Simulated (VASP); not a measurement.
# SiO2: single point with LDA

Crystal: SiO2.

```
Si O
1.0
    -6.31778    6.31778    2.60103
     6.31778   -6.31778    2.60103
     6.31778    6.31778   -2.60103
Si O
8 16
Direct
  0.20509 0.38298 0.58807
  0.38298 0.79491 0.17790
  0.61702 0.20509 0.82210
  0.79491 0.38298 0.17790
  0.20509 0.61702 0.82210
  0.79491 0.61702 0.41193
  0.38298 0.20509 0.58807
  0.61702 0.79491 0.41193
  0.88281 0.11719 0.50000
  0.11719 0.61719 0.23438
  0.38281 0.88281 0.76562
  0.61719 0.38281 0.50000
  0.11719 0.88281 0.50000
  0.88281 0.38281 0.76562
  0.61719 0.11719 0.23438
  0.38281 0.61719 0.50000
  0.25395 0.50000 0.75395
  0.50000 0.74605 0.24605
  0.50000 0.25395 0.75395
  0.74605 0.50000 0.24605
  0.30116 0.30116 0.60232
  0.30116 0.69884 0.00000
  0.69884 0.30116 0.00000
  0.69884 0.69884 0.39768
```

- Program: VASP 6.6.1
- Task: single point
- Functional: LDA
- Potentials or basis: VASP PAW LDA potentials, release 64 (Si, O)
- Cutoff: 520 eV
- k mesh: 6 × 6 × 6
- Occupations: gaussian, width 0.02 eV
- Spin: no spin polarisation

```json
{"Pressure": "2.5 GPa", "Largest force": "0.047 eV/Å", "Band gap on the k mesh": "5.54 eV (least direct gap 5.55 eV)"}
```

Forces in eV/Å, atoms in the order of the input:
```
Si   0.019  0.005  0.000
Si  -0.005  0.019  0.000
Si   0.005 -0.019  0.000
Si   0.019 -0.005  0.000
Si  -0.019  0.005  0.000
Si  -0.019 -0.005  0.000
Si   0.005  0.019  0.000
Si  -0.005 -0.019  0.000
O    0.011 -0.011  0.000
O    0.011  0.011  0.000
O   -0.011 -0.011  0.000
O   -0.011  0.011  0.000
O   -0.011  0.011  0.000
O   -0.011 -0.011  0.000
O    0.011  0.011  0.000
O    0.011 -0.011  0.000
O    0.000  0.047  0.000
O   -0.047  0.000  0.000
O    0.047  0.000  0.000
O    0.000 -0.047  0.000
O   -0.004 -0.004  0.000
O    0.004 -0.004  0.000
O   -0.004  0.004  0.000
O    0.004  0.004  0.000
```

Stress tensor (GPa, compression positive):
```
2.47 0.00 0.00
0.00 2.47 0.00
0.00 0.00 2.66
```

Levels at points of the mesh, in eV from the valence-band top:
| k point | band 60 | band 61 | band 62 | band 63 | band 64 | band 65 | band 66 | band 67 | band 68 | band 69 |
| --- | --- | --- | --- | --- | --- | --- | --- | --- | --- | --- |
| (0.00, 0.00, 0.00) | -0.47 | -0.47 | -0.26 | -0.26 | -0.01 | 5.54 | 7.56 | 7.75 | 7.75 | 8.08 |
| (0.50, 0.00, 0.00) | -0.82 | -0.77 | -0.60 | -0.58 | -0.49 | 7.55 | 7.65 | 8.21 | 8.24 | 8.26 |
| (0.50, 0.50, 0.00) | -0.45 | -0.42 | -0.31 | -0.25 | 0.00 | 6.14 | 6.29 | 8.07 | 8.15 | 8.17 |
| (0.50, 0.50, 0.50) | -0.49 | -0.36 | -0.28 | -0.28 | 0.00 | 6.56 | 6.56 | 7.08 | 7.16 | 8.33 |

Wall time 91 min on 1 thread of Oxide Virtual Turin-like Processor (shared host), peak memory 0.83 GiB.

A k mesh can miss the band edges.
